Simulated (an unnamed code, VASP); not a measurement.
**Al2BP3: VASP beside the unnamed code**

Contents of INCAR:

```
ALGO     = Normal         # electronic algorithm
EDIFF    = 1E-6           # SCF threshold, eV
EDIFFG   = -0.01          # ionic threshold
ENCUT    = 600            # plane-wave cutoff, eV
GGA      = PE             # functional
IBRION   = 2              # ionic algorithm
ISIF     = 3              # what is computed and relaxed
ISMEAR   = 0              # smearing method
LASPH    = True           # aspherical terms in the spheres
LCHARG   = False          # write CHGCAR
LREAL    = False          # projectors in reciprocal space
LWAVE    = False          # write WAVECAR
NELM     = 80             # most SCF steps
NSW      = 100            # ionic steps
PREC     = Accurate       # precision mode
SIGMA    = 0.1            # smearing width, eV
```

File KPOINTS:

```
k-points
0
Gamma
  12 12 12
```

The input POSCAR:

```
Al2BP3
1.0
    2.9869885577      1.7245386479      2.9236894432
   -2.9869885577      1.7245386479      2.9236894432
    0.0000000000     -3.4490772957      2.9236894433
Al B P
2 1 3
Direct
    0.1401065990      0.1401065990      0.1401065990
    0.8598934010      0.8598934010      0.8598934010
    0.5000000000      0.5000000000      0.5000000000
    0.0000000000      0.5000000000      0.5000000000
    0.5000000000      0.0000000000      0.5000000000
    0.5000000000      0.5000000000      0.0000000000
```

Input for the unnamed code:

```yaml
crystal:
  lattice:
    - [2.9869885577, 1.7245386479, 2.9236894432]
    - [-2.9869885577, 1.7245386479, 2.9236894432]
    - [0.0, -3.4490772957, 2.9236894433]
  atoms:
    - { symbol: Al, position: [0.140106599, 0.140106599, 0.140106599] }
    - { symbol: Al, position: [0.859893401, 0.859893401, 0.859893401] }
    - { symbol: B, position: [0.5, 0.5, 0.5] }
    - { symbol: P, position: [0.0, 0.5, 0.5] }
    - { symbol: P, position: [0.5, 0.0, 0.5] }
    - { symbol: P, position: [0.5, 0.5, 0.0] }
basis:
  ecutwfc: 420
kpoints:
  mp_grid: { grid: [12, 12, 12] }
hamiltonian:
  xc: pbe
scf:
  occupations: { method: gaussian, width: 0.1 }
output:
  forces: true
  stress: true
  eigenvalues: true
relax:
  adjacent_minimum: "off"
  f_tol: 0.01
  max_steps: 80
  cell: { stress_tol: 0.05 }
```

Change from the starting cell: species swapped into the Dy2Fe3Ni type (R-3m, No. 166).

Alike in both runs: task relaxation of cell and atoms; functional PBE; k mesh 12 × 12 × 12; occupations gaussian, width 0.1 eV; no spin polarisation.

```csv
,VASP,unnamed code
version,VASP 6.6.1,unnamed code
potentials or method,"VASP PAW PBE potentials, release 64 (Al, B, P)","scalar-relativistic, plane waves, PAW"
plane-wave cutoff (eV),600,420
valence electrons in the cell,24,24
```

```csv
,VASP,unnamed code,unnamed code less VASP
"gap on the k mesh at the Fermi level, each at its own relaxed structure (eV)",none,none,-
relaxed volume (Å³/atom),15.04,15.06,+0.019
relaxed length of the cell vector where the two differ most in proportion (Å),4.519,4.522,+0.0021
```

A gap of «none» marks a metal or a gap that the smearing closes.

Run times:

|  | VASP | unnamed code |
| --- | --- | --- |
| wall time | not given | 89 s |
| run on | 1 core | 1 thread |
| processor | Intel Xeon 6975P-C (Granite Rapids) | Intel Xeon at 2.5 GHz (Skylake/Cascade Lake) |
| launch command | `mpirun -np 1 vasp_std > vasp.out` | `dft run input.yaml --threads 1 --pin off --max-ram 2560MiB --backend cpu --events-out ev --progress --plain --runs-dir out` |

Each run was timed once on a host shared with other jobs, which can slow it. The unnamed code's time covers its whole relaxation, of 2 steps. The unnamed code was a development build. These times show the scale of the cost.
